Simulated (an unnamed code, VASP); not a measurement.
# One calculation of Sn2Se, two programs

Contents of INCAR:

```
PREC = Accurate ; ENCUT = 600
EDIFF = 1E-7 ; ISMEAR = 0
SIGMA = 0.1 ; LREAL = F
LASPH = T ; NELM = 80
ALGO = Normal ; ISIF = 3
LWAVE = F ; LCHARG = F
GGA = PE ; IBRION = 2
NSW = 90 ; EDIFFG = -0.04
```

The input KPOINTS:

```
regular mesh
0
Gamma
  4 4 4
```

POSCAR

```
Sn2Se
1.0
    4.1734417300      0.0000000000      0.0000000000
    0.0000000000      4.1734417300      0.0000000000
    0.0000000000      0.0000000000      4.8087400400
Sn Se
2 1
Direct
    0.0000000000      0.5000000000      0.5000000000
    0.5000000000      0.0000000000      0.5000000000
    0.5000000000      0.5000000000      0.5000000000
```

Input for the unnamed code:

```yaml
crystal:
  lattice:
    - [4.17344173, 0.0, 0.0]
    - [0.0, 4.17344173, 0.0]
    - [0.0, 0.0, 4.80874004]
  atoms:
    - { symbol: Sn, position: [0.0, 0.5, 0.5] }
    - { symbol: Sn, position: [0.5, 0.0, 0.5] }
    - { symbol: Se, position: [0.5, 0.5, 0.5] }
basis:
  ecutwfc: 420
kpoints:
  mp_grid: { grid: [4, 4, 4] }
hamiltonian:
  xc: pbe
scf:
  occupations: { method: gaussian, width: 0.1 }
  lower_state_search: "off"
output:
  forces: true
  stress: true
  eigenvalues: true
relax:
  adjacent_minimum: "off"
  f_tol: 0.04
  max_steps: 70
  cell: { stress_tol: 0.4 }
```

Alike in both runs: task relaxation of cell and atoms; functional PBE; k mesh 4 × 4 × 4; occupations gaussian, width 0.1 eV; no spin polarisation.

|  | VASP | unnamed code |
| --- | --- | --- |
| version | VASP 6.6.1 | unnamed code |
| potentials or method | VASP PAW PBE potentials, release 64 (Sn_d, Se), cutoff 600 eV | scalar-relativistic, plane waves, PAW |
| valence electrons in the cell | 34 | 44 |

```csv
,VASP,unnamed code,unnamed code less VASP
"gap on the k mesh at the Fermi level, each at its own relaxed structure (eV)",none,none,-
relaxed volume (Å³/atom),32.38,32.42,+0.038
relaxed length of the cell vector where the two differ most in proportion (Å),5.802,5.807,+0.0045
```

A gap of «none» marks a metal or a gap that the smearing closes. VASP's potentials hold 34 valence electrons a cell and the unnamed code's 44, so a difference there can come from the potentials and not from the codes.

The k mesh is coarse, so the values compare programs but aren't converged. Noted on VASP's run: the volume moved by over 15 %.

How long it took:

- unnamed code: 39 s of wall time on 1 thread of an Intel Xeon 6975P-C (Granite Rapids), started by `dft run input.yaml --threads 1 --pin off --max-ram 2560MiB --backend cpu --events-out ev --progress --plain --runs-dir out`.

Each run was timed once on a host shared with other jobs, which can slow it. The unnamed code's time covers its whole relaxation, of 22 steps. The unnamed code was a development build.
